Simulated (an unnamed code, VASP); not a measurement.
## PbI2 in VASP and in the unnamed code

INCAR

```
SYSTEM = PbI2
  PREC = Accurate
  ENCUT = 500
  EDIFF = 1E-6
  ISMEAR = 0
  SIGMA = 0.01
  LREAL = .False.
  LASPH = .True.
  NELM = 120
  ALGO = Normal
  ISIF = 2
  LWAVE = .False.
  LCHARG = .False.
  NBANDS = 21
  GGA_COMPAT = .False.
```

Contents of KPOINTS:

```
regular mesh
0
Gamma
  6 6 4
  0 0 0
```

POSCAR

```
PbI2
1.0
    4.5550000000      0.0000000000      0.0000000000
   -2.2775000000      3.9447460000      0.0000000000
    0.0000000000      0.0000000000      6.9770000000
Pb I
1 2
Direct
    0.0000000000      0.0000000000      0.0000000000
    0.3333333333      0.6666666667      0.2650000000
    0.6698354385      0.3396708770      0.7350000000
```

Input for the unnamed code:

```yaml
crystal:
  lattice:
    - [4.555, 0.0, 0.0]
    - [-2.2775, 3.944746, 0.0]
    - [0.0, 0.0, 6.977]
  atoms:
    - { symbol: Pb, position: [0.0, 0.0, 0.0] }
    - { symbol: I, position: [0.3333333333333333, 0.6666666666666666, 0.265] }
    - { symbol: I, position: [0.6698354384963358, 0.33967087699267157, 0.735] }
basis:
  ecutwfc: 557.833418042754
kpoints:
  mp_grid:
    grid: [6, 6, 4]
    shift: [0.0, 0.0, 0.0]
hamiltonian:
  xc: lda
scf:
  occupations:
    method: fixed
output:
  forces: true
```

Alike in both runs: task single point; functional LDA; k mesh 6 × 6 × 4; no spin polarisation.

|  | VASP | unnamed code |
| --- | --- | --- |
| version | VASP 6.6.1 | unnamed code |
| potentials or method | VASP PAW LDA potentials, release 64 (Pb_d, I), cutoff 500 eV | plane waves, PAW |
| occupations | gaussian, width 0.01 eV | fixed |
| valence electrons in the cell | 28 | 48 |

The unnamed code gave:

```
rms of the force components (eV/Å) : 0.037
```

**Question.** Estimate VASP's values.

**Answer.** rms of the force components (eV/Å): 0.032.

LDA's correlation is that of Perdew and Zunger in VASP and of Perdew and Wang (1992) in the unnamed code. Atom by atom the forces differ by 0.006 eV/Å (rms over components). VASP's potentials hold 28 valence electrons a cell and the unnamed code's 48, so a difference there can come from the potentials and not from the codes.

Spin-orbit coupling is off throughout.
